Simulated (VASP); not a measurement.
# ThH3 (I4/mmm) in VASP: single point with LDA

Aim: the single point of ThH3 with LDA.

All numbers are computed with VASP 6.6.1; they aren't measurements. Logs are shortened: lines on timing, memory, paths and dates and some standing lists are left out, and cuts for length are marked.

## 1. The cell of the first run

It takes space group I4/mmm (No. 139, tetragonal). Conventional cell: a = 3.461 Å, b = 3.461 Å, c = 6.476 Å, α = 90.00°, β = 90.00°, γ = 90.00°. Within 3.1 Å of H (site symmetry -4m2) lie 8 H at 2.37 to 2.45 Å and 4 Th at 2.37 Å. H (site symmetry 4/mmm) has 8 H at 2.37 Å and 4 Th at 2.45 Å within 3.1 Å. Within 3.1 Å of Th (site symmetry 4/mmm) lie 12 H at 2.37 to 2.45 Å.

## 2. Single point, LDA

File POSCAR:

```
ThH3
1.0
   -1.7306220200      1.7306220200      3.2381815978
    1.7306220200     -1.7306220200      3.2381815978
    1.7306220200      1.7306220200     -3.2381815978
H Th
3 1
Direct
    0.7500000000      0.2500000000      0.5000000000
    0.2500000000      0.7500000000      0.5000000000
    0.5000000000      0.5000000000      0.0000000000
    0.0000000000      0.0000000000      0.0000000000
```

File INCAR.step1:

```
ALGO = Fast
EDIFF = 1E-6
ENCUT = 520
ISIF = 2
ISMEAR = 0
LASPH = True
LCHARG = True
LMAXMIX = 6
LREAL = False
LWAVE = False
NBANDS = 16
NELM = 100
PREC = Accurate
SIGMA = 0.05
```

File KPOINTS.step1:

```
k-points
0
Gamma
  12 12 12
```

File INCAR.step2:

```
ALGO = Fast
EDIFF = 1E-6
ENCUT = 520
ICHARG = 11
ISIF = 2
ISMEAR = -5
LASPH = True
LCHARG = False
LMAXMIX = 6
LORBIT = 10
LREAL = False
LWAVE = False
NBANDS = 16
NEDOS = 2001
NELM = 100
PREC = Accurate
SIGMA = 0.05
```

File KPOINTS.step2:

```
k-points
0
Gamma
  18 18 18
```

Potentials or basis: VASP PAW LDA potentials, release 64 (H, Th).

Started as:

```
> cat potpaw_LDA.64/H/POTCAR potpaw_LDA.64/Th/POTCAR > POTCAR
> cp INCAR.step1 INCAR
> cp KPOINTS.step1 KPOINTS
> mpirun -np 1 vasp_std > vasp.out
> cp INCAR.step2 INCAR
> cp KPOINTS.step2 KPOINTS
> mpirun -np 1 vasp_std > vasp.out
```

OUTCAR:

```text
EDIFF = 1E-6
   ENCUT = 520
   ICHARG = 11
   ISIF = 2
   ISMEAR = -5
   LASPH = True
   LORBIT = 10
   LREAL = False
   NELM = 100
   PREC = Accurate

 ion  position               nearest neighbor table
   1  0.750  0.250  0.500-
   2  0.250  0.750  0.500-
   3  0.500  0.500  0.000-
   4  0.000  0.000  0.000-

  LATTYP: Found a body centered tetragonal cell.
 ALAT       =     3.4612440400
 C/A-ratio  =     1.8711085150

  Lattice vectors:

 A1 = (  -1.7306220200,   1.7306220200,   3.2381815978)
 A2 = (   1.7306220200,  -1.7306220200,   3.2381815978)
 A3 = (   1.7306220200,   1.7306220200,  -3.2381815978)

Analysis of symmetry for initial positions (statically):
=====================================================================
 Subroutine PRICEL returns:
 Original cell was already a primitive cell.

 Routine SETGRP: Setting up the symmetry group for a
 body centered tetragonal supercell.

 Subroutine GETGRP returns: Found 16 space group operations
 (whereof 16 operations were pure point group operations)
 out of a pool of 16 trial point group operations.

The static configuration has the point symmetry D_4h.

Analysis of symmetry for dynamics (positions and initial velocities):
=====================================================================
 Subroutine PRICEL returns:
 Original cell was already a primitive cell.

 Routine SETGRP: Setting up the symmetry group for a
 body centered tetragonal supercell.

 Subroutine GETGRP returns: Found 16 space group operations
 (whereof 16 operations were pure point group operations)
 out of a pool of 16 trial point group operations.

The dynamic configuration has the point symmetry D_4h.

 Subroutine INISYM returns: Found 16 space group operations
 (whereof 16 operations are pure point group operations),
 and found     1 'primitive' translations

----------------------------------------------------------------------------------------

                                     Primitive cell

  volume of cell :      38.7941

  direct lattice vectors                    reciprocal lattice vectors
    -1.730622020  1.730622020  3.238181598     0.000000000  0.288913462  0.154407647
     1.730622020 -1.730622020  3.238181598     0.288913462  0.000000000  0.154407647
     1.730622020  1.730622020 -3.238181598     0.288913462  0.288913462  0.000000000

  length of vectors
     4.059054719  4.059054719  4.059054719     0.327586187  0.327586187  0.408585337

  position of ions in fractional coordinates (direct lattice)
     0.750000000  0.250000000  0.500000000
     0.250000000  0.750000000  0.500000000
     0.500000000  0.500000000  0.000000000
     0.000000000  0.000000000  0.000000000

  ion indices of the primitive-cell ions
   primitive index   ion index
                 1           1
                 2           2
                 3           3
                 4           4

----------------------------------------------------------------------------------------

 KPOINTS: k-points

Automatic generation of k-mesh.
 Grid dimensions read from file:
 generate k-points for:   18   18   18

 Generating k-lattice:

  Cartesian coordinates                     Fractional coordinates (reciprocal lattice)
     0.000000000  0.016050748  0.008578203     0.055555556  0.000000000  0.000000000
     0.016050748  0.000000000  0.008578203     0.000000000  0.055555556  0.000000000
     0.016050748  0.016050748  0.000000000     0.000000000  0.000000000  0.055555556

  Length of vectors
     0.018199233  0.018199233  0.022699185

  Shift w.r.t. Gamma in fractional coordinates (k-lattice)
     0.000000000  0.000000000  0.000000000

 TETIRR: Found   7414 inequivalent tetrahedra from    34992

 Subroutine IBZKPT returns following result:
 ===========================================

 Found    480 irreducible k-points:

 Following reciprocal coordinates:
            Coordinates               Weight
  0.000000  0.000000  0.000000      1.000000
  0.055556  0.000000 -0.000000      8.000000
  0.111111  0.000000 -0.000000      8.000000
  0.166667  0.000000  0.000000      8.000000
  0.222222  0.000000 -0.000000      8.000000
  0.277778 -0.000000  0.000000      8.000000
[... 16 lines left out ...]
 -0.277778  0.055556  0.000000     16.000000
 -0.222222  0.055556  0.000000     16.000000
 [... further k-points ...]
   k-points           NKPTS =    480   k-points in BZ     NKDIM =    480   number of bands    NBANDS=     16
   number of dos      NEDOS =   2001   number of ions     NIONS =      4
   total plane-waves  NPLWV =  27000
   dimension x,y,z NGX =    30 NGY =   30 NGZ =   30
   dimension x,y,z NGXF=    60 NGYF=   60 NGZF=   60
   ions per type =               3   1
   NGX,Y,Z   is equivalent  to a cutoff of  12.29, 12.29, 12.29 a.u.
   NGXF,Y,Z  is equivalent  to a cutoff of  24.57, 24.57, 24.57 a.u.
 SYSTEM =  unknown system
   PREC   = accura    normal or accurate (medium, high low for compatibility)
   ISTART =      0    job   : 0-new  1-cont  2-samecut
   ICHARG =     11    charge: 1-file 2-atom 10-const
   ISPIN  =      1    spin polarized calculation?
   LNONCOLLINEAR =      F non collinear calculations
   LSORBIT =      F    spin-orbit coupling
   LASPH  =      T    aspherical Exc in radial PAW
   ENCUT  =  520.0 eV  38.22 Ry    6.18 a.u.   7.55  7.55  7.55*2*pi/ulx,y,z
   NELM   =    100;   NELMIN=  2; NELMDL=  0     # of ELM steps
   EDIFF  = 0.1E-05   stopping-criterion for ELM
   LREAL  =      F    real-space projection
   EDIFFG = 0.1E-04   stopping-criterion for IOM
   NSW    =      0    number of steps for IOM
   IBRION =     -1    ionic relax: 0-MD 1-quasi-New 2-CG
   NFREE  =      0    steps in history (QN), initial steepest desc. (CG)
   ISIF   =      2    stress and relaxation
   ISYM   =      2    0-nonsym 1-usesym 2-fastsym
   POTIM  = 0.5000    time-step for ionic-motion
   TEBEG  =    0.0;   TEEND  =   0.0 temperature during run
   PSTRESS=    0.0 pullay stress
   NELECT =      15.0000    total number of electrons
   NUPDOWN=      -1.0000    fix difference up-down
   EMIN   =  10.00;   EMAX   =-10.00  energy-range for DOS
   EFERMI =   0.00;   METHOD = LEGACY
   ISMEAR =    -5;   SIGMA  =   0.05  broadening in eV -4-tet -1-fermi 0-gaus
   EFERMI_NEDOS =   21; number of points for ismear=-14 and -15
   IALGO  =     68    algorithm
   IMIX   =      4    mixing-type and parameters
     AMIX     =   0.40;   BMIX     =  1.00
     AMIX_MAG =   1.60;   BMIX_MAG =  1.00
  volume/ion in A,a.u.               =       9.70        65.45
  Fermi-wavevector in a.u.,A,eV,Ry     =   1.192660  2.253801 19.353447  1.422438
  Thomas-Fermi vector in A             =   2.328693
   LORBIT       =     10    0 simple, 1 ext, 2 COOP (PROOUT), +10 PAW based schemes
   GGA     = CA    functional components
   LHFCALC =     F    Hartree Fock is set to
   AEXX    =    0.0000 exact exchange contribution
   IVDW    =     0    specifies the selected vdW correction
   LEPSILON=     F    determine dielectric tensor
   LRPA    =     F    only Hartree local field effects (RPA)
 non-spin polarized calculation
 RMM-DIIS sequential band-by-band and
 Fermi weights with tetrahedron method with Bloechl corrections
  energy-cutoff  :      520.00
  volume of cell :       38.79
 maximum number of plane-waves:      1073

 number of electron      15.0000001 magnetization

 Free energy of the ion-electron system (eV)
  ---------------------------------------------------
  ext. energy  EPLUGINS =         0.00000000
  ---------------------------------------------------
  free energy    TOTEN  =       -20.70541189 eV

  energy without entropy =      -20.70541189  energy(sigma->0) =      -20.70541189

 E-fermi :   7.3286     XC(G=0): -11.2520

 val. band max:        7.3367946656   @ k =   0.1667   0.1111   0.1111
 cond. band min:       7.3014035196   @ k =   0.5000   0.5000   0.2778
 fundamental gap:     -0.0353911460
 Fermi energy:         7.3286419919

 k-point     1 :       0.0000    0.0000    0.0000
  band No.  band energies     occupation
      1     -32.4719      2.00000
      2     -10.1267      2.00000
      3      -9.6316      2.00000
      4      -9.6316      2.00000
      5      -2.0600      2.00000
      6       3.8435      2.00000
[... 8 lines left out ...]
     15      10.1468      0.00000
     16      10.1468      0.00000

 k-point     2 :       0.0556    0.0000   -0.0000
  band No.  band energies     occupation
      1     -32.4672      2.00000
      2     -10.1432      2.00000
      3      -9.7130      2.00000
      4      -9.6291      2.00000
      5      -1.9375      2.00000
      6       3.7280      2.00000
[... 8 lines left out ...]
     15      10.1509      0.00000
     16      10.1538      0.00000

 k-point     3 :       0.1111    0.0000   -0.0000
  band No.  band energies     occupation
      1     -32.4536      2.00000
      2     -10.2054      2.00000
      3      -9.9198      2.00000
      4      -9.6218      2.00000
      5      -1.5976      2.00000
      6       3.4475      2.00000
[... 8 lines left out ...]
     15      10.1795      0.00000
     16      10.1820      0.00000
[... 362 lines left out ...]
 k-point    23 :      -0.2778    0.0556    0.0000
  band No.  band energies     occupation
      1     -32.3783      2.00000
      2     -11.0371      2.00000
      3     -10.2404      2.00000
      4      -9.6395      2.00000
      5      -0.1069      2.00000
      6       2.6020      2.00000
[... 8 lines left out ...]
     15      10.4121      0.00000
     16      10.5651      0.00000

 k-point    24 :      -0.2222    0.0556    0.0000
  band No.  band energies     occupation
      1     -32.4058      2.00000
      2     -10.6779      2.00000
      3     -10.1833      2.00000
      4      -9.6557      2.00000
      5      -0.6022      2.00000
      6       2.7804      2.00000
[... 8 lines left out ...]
     15      10.3217      0.00000
     16      10.3660      0.00000

 [... further k-points ...]

------------------------ aborting loop because EDIFF is reached ----------------------------------------

  FORCE on cell =-STRESS in cart. coord.  units (eV):
  Direction    XX          YY          ZZ          XY          YZ          ZX
  --------------------------------------------------------------------------------------
  -------------------------------------------------------------------------------------
  Total        0.0911941      0.0911941     -0.0298666      0.0000000      0.0000000      0.0000000
  in kB        3.7662732      3.7662732     -1.2334780      0.0000000      0.0000000      0.0000000
  external PRESSURE =       2.0996895 kB  Pullay stress =       0.0000000 kB

 VOLUME and BASIS-vectors are now :
 -----------------------------------------------------------------------------
  energy-cutoff  :      520.00
  volume of cell :       38.79
      direct lattice vectors                 reciprocal lattice vectors
    -1.730622020  1.730622020  3.238181598     0.000000000  0.288913462  0.154407647
     1.730622020 -1.730622020  3.238181598     0.288913462  0.000000000  0.154407647
     1.730622020  1.730622020 -3.238181598     0.288913462  0.288913462  0.000000000

 POSITION                                       TOTAL-FORCE (eV/Angst)
 -----------------------------------------------------------------------------------
      0.00000      1.73062      1.61909         0.000000      0.000000     -0.000000
      1.73062      0.00000      1.61909        -0.000000     -0.000000     -0.000000
      0.00000      0.00000      3.23818        -0.000000      0.000000      0.000000
      0.00000      0.00000      0.00000        -0.000000      0.000000      0.000000
 -----------------------------------------------------------------------------------
    total drift:                                0.000000      0.000000      0.000000

  FREE ENERGIE OF THE ION-ELECTRON SYSTEM (eV)
  ---------------------------------------------------
  free  energy   TOTEN  =       -20.7054118871 eV

  energy  without entropy=      -20.7054118871  energy(sigma->0) =      -20.70541189

 total charge

# of ion       s       p       d       f       tot
--------------------------------------------------
    1        0.538   0.010   0.000   0.000   0.548
    2        0.538   0.010   0.000   0.000   0.548
    3        0.505   0.009   0.000   0.000   0.514
    4        2.103   5.809   1.154   0.455   9.522
--------------------------------------------------
tot          3.684   5.838   1.154   0.455  11.132
```

It took 3.7 min on 1 thread of Intel Xeon 6975P-C (Granite Rapids), shared host; peak memory 0.45 GiB.

What came out:

- Valence electrons inside the program's atomic spheres: H 0.55, 0.51 (each value once); Th 9.52

Caveat: spin-orbit coupling is left out, which moves the levels of the heavy elements; an odd number of electrons without spin polarisation forces a metal; a magnetic or distorted state may lie lower.
